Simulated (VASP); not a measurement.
The system is CdO.

```xyz
2
Lattice="0.0000 2.3495 2.3495 2.3495 0.0000 2.3495 2.3495 2.3495 0.0000" Properties=species:S:1:pos:R:3 pbc="T T T"
Cd    0.0000    0.0000    0.0000
O     2.3495    2.3495    2.3495
```

Base run:

```yaml
Program: VASP 6.6.1
Functional: PBEsol
Potentials_or_basis: VASP PAW PBE potentials, release 64 (Cd, O)
Cutoff: 600 eV
k_mesh: 8 × 8 × 8
Occupations: fermi-dirac, width 0.05 eV
Spin: no spin polarisation
```

Its results: band gap on the k mesh zero (bands 9 and 10 overlap by 0.53 eV); pressure 0.5 GPa.

Task: The run is repeated on the same cell with these changes: functional from PBEsol to PBEsol-based global hybrid with 25 % exact exchange; cutoff from 600 eV to 520 eV; k mesh from 8 × 8 × 8 to 6 × 6 × 6. What comes out?

Result: Band gap on the k mesh 1.49 eV (least direct gap 2.86 eV); pressure -2.9 GPa.

Several settings changed at once.

Caveats: the PAW data sets were made with another functional, which shifts forces and pressure a little; semilocal functionals underestimate gaps, and a narrow one can read as zero (at least some runs).

A k mesh can miss the band edges.

Time and hardware: of two timed runs behind this (inputs of 2 atoms), the shorter took 16 s of wall time and the longer 28 min, on one MPI rank of AMD EPYC 7R13 (Zen 3) or Intel Xeon Platinum 8259CL (Skylake/Cascade Lake). Among them: PBEsol single point, 16 s. Launch command: `mpirun -np 1 vasp_std > vasp.out`. The hosts were shared with other jobs.
